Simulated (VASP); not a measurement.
The system is Si3SnO8.

```
Sn Si O
1.0
     3.17627   -3.17627    0.00000
     3.17627    3.17627    0.00000
     0.00000    0.00000    6.04760
Sn Si O
1 3 8
Direct
  0.50000 0.50000 0.00000
  0.00000 0.00000 0.75000
  0.50000 0.50000 0.50000
  0.00000 0.00000 0.25000
  0.19403 0.19403 0.00000
  0.80597 0.80597 0.00000
  0.69403 0.30597 0.75000
  0.30597 0.69403 0.75000
  0.19403 0.19403 0.50000
  0.80597 0.80597 0.50000
  0.69403 0.30597 0.25000
  0.30597 0.69403 0.25000
```

- Program: VASP 6.6.1
- Task: relaxation of cell and atoms
- Functional: PBE
- Potentials or basis: VASP PAW PBE potentials, release 64 (Sn_d, Si, O)
- Cutoff: 600 eV
- k mesh: 6 × 6 × 4
- Occupations: fermi-dirac, width 0.02 eV
- Spin: no spin polarisation

At the start: pressure -16.8 GPa; volume 10.17 Å³/atom.

Task: Where does the relaxation end?

Result: Over 13 steps the energy falls by 272.4 meV/atom and the volume is 9.09 Å³/atom (-10.6 %); space group Cmmm (No. 65, to 0.1 Å) before and after.

The path:
```
step  energy change (eV)  largest force (eV/Å)  pressure (GPa)  volume (Å³)
   1              0.0000                5.1652          -16.82       122.02
   2             -1.8422                7.3716           17.88       104.04
   3             -2.9546                1.6674           -1.71       110.26
   4             -2.9567                1.8444           -1.17       110.03
   5             -3.1955                0.9968            3.76       107.46
   6             -3.2499                0.3290            1.79       108.23
   7             -3.2657                0.1960           -1.18       109.52
   8             -3.2674                0.1485           -0.48       109.22
   9             -3.2687                0.0554            0.35       108.97
  10             -3.2688                0.0350            0.14       109.02
  11             -3.2690                0.0144           -0.01       109.10
  12             -3.2690                0.0063            0.02       109.09
  13             -3.2690                0.0029           -0.02       109.11
```

Final structure:
```
CELL_PARAMETERS angstrom
3.14221 -3.04451 0.00000
3.14221 3.04451 0.00000
0.00000 0.00000 5.70265
ATOMIC_POSITIONS crystal
Sn 0.50000 0.50000 0.00000
Si 0.00000 0.00000 0.73854
Si 0.50000 0.50000 0.50000
Si 0.00000 0.00000 0.26146
O 0.17421 0.17421 0.00000
O 0.82579 0.82579 0.00000
O 0.70379 0.29621 0.72224
O 0.29621 0.70379 0.72224
O 0.19330 0.19330 0.50000
O 0.80670 0.80670 0.50000
O 0.70379 0.29621 0.27776
O 0.29621 0.70379 0.27776
```

Cost: the PBE cell relaxation behind this (12 atoms in its input) needed 51 min on one MPI rank of AMD EPYC 7R13. Command: `mpirun -np 1 vasp_std > vasp.out`. The host was shared with other jobs.
